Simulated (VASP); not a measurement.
Here is a VASP 6.6.1 calculation.

The input INCAR:

```
SYSTEM = Zn3CdSe3S
PREC = Accurate
ENCUT = 400
EDIFF = 1E-6
ISMEAR = -1
SIGMA = 0.05
LREAL = .False.
LASPH = .True.
NELM = 120
ALGO = Normal
ISIF = 2
LWAVE = .False.
LCHARG = .False.
GGA = PS
NBANDS = 46
GGA_COMPAT = .False.
```

Contents of KPOINTS:

```
regular mesh
0
Gamma
  4 3 2
  0 0 0
```

Contents of POSCAR:

```
Zn3CdSe3S
1.0
    2.8166860000     -2.8166860000      0.0000000000
    0.0000000000      0.0000000000      5.6333730000
   -5.7169880000     -5.7169880000      0.0000000000
Cd Se Zn S
1 3 3 1
Direct
    0.0047230000      0.9953550000      0.9984600000
    0.0118480000      0.2476410000      0.7486540000
    0.0057900000      0.2452360000      0.2601930000
    0.5059000000      0.7469560000      0.5054130000
    0.0022100000      0.0033610000      0.5094010000
    0.5029820000      0.4968270000      0.7522300000
    0.4939930000      0.5022650000      0.2599840000
    0.4883240000      0.7438010000      0.9945260000
```

Potentials or basis: VASP PAW PBE potentials, release 64 (Cd, Se, Zn, S).

Command:

```bash
$ cat potpaw_PBE.64/Cd/POTCAR potpaw_PBE.64/Se/POTCAR potpaw_PBE.64/Zn/POTCAR potpaw_PBE.64/S/POTCAR > POTCAR
$ mpirun -np 1 vasp_std > vasp.out
```

(1) Estimate the pressure.

(2) What does it give for the largest force?

(3) Estimate the band gap on the k mesh.

Results:

(1) 1.4 GPa.

(2) 1.709 eV/Å.

(3) 1.13 eV.

Caveat: the PAW data sets were made with another functional, which shifts forces and pressure a little.

Time and hardware: the PBEsol single point behind this (8 atoms in its input) took 80 s on one MPI rank of Intel Xeon 8481C. The host was shared, so the time is rough.
